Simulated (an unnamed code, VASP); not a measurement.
# One calculation of GaP, two programs

```xyz
6
Lattice="3.6562 0.0000 0.0000 -1.8281 3.1664 0.0000 0.0000 0.0000 8.0072" Properties=species:S:1:pos:R:3 pbc="T T T"
Ga   -0.9141    1.5832    1.3345
Ga    0.9141    1.5832    6.6727
Ga    1.8281    0.0000    4.0036
P     0.9141    1.5832    2.6691
P     1.8281    0.0000    0.0000
P    -0.9141    1.5832    5.3382
```

Alike in both runs: task relaxation of cell and atoms; functional PBE; k mesh 6 × 6 × 2; occupations gaussian, width 0.1 eV; no spin polarisation.

|  | VASP | unnamed code |
| --- | --- | --- |
| version | VASP 6.6.1 | unnamed code |
| potentials or method | VASP PAW PBE potentials, release 64 (Ga_d, P), cutoff 600 eV | scalar-relativistic, plane waves, PAW |
| valence electrons in the cell | 54 | 54 |

The unnamed code gave:

- gap on the k mesh at the Fermi level, each at its own relaxed structure (eV): 0.25
- relaxed volume (Å³/atom): 18.81
- relaxed length of the cell vector where the two differ most in proportion (Å): 3.898

Task: Which values does VASP return?

Result: gap on the k mesh at the Fermi level, each at its own relaxed structure (eV): 0.24; relaxed volume (Å³/atom): 18.84; relaxed length of the cell vector where the two differ most in proportion (Å): 3.904.

Noted on VASP's run: the volume moved by over 15 %.

Time and hardware:

- unnamed code: 31 s of wall time on 1 thread of an Arm Neoverse V2, started by `dft run input.yaml --threads 1 --pin off --max-ram 2560MiB --backend cpu --events-out ev --progress --plain --runs-dir out`.

Each run was timed once on a shared host, so it is rough. The unnamed code's time covers its whole relaxation, of 7 steps. The unnamed code was a development build. These times show the scale of the cost.
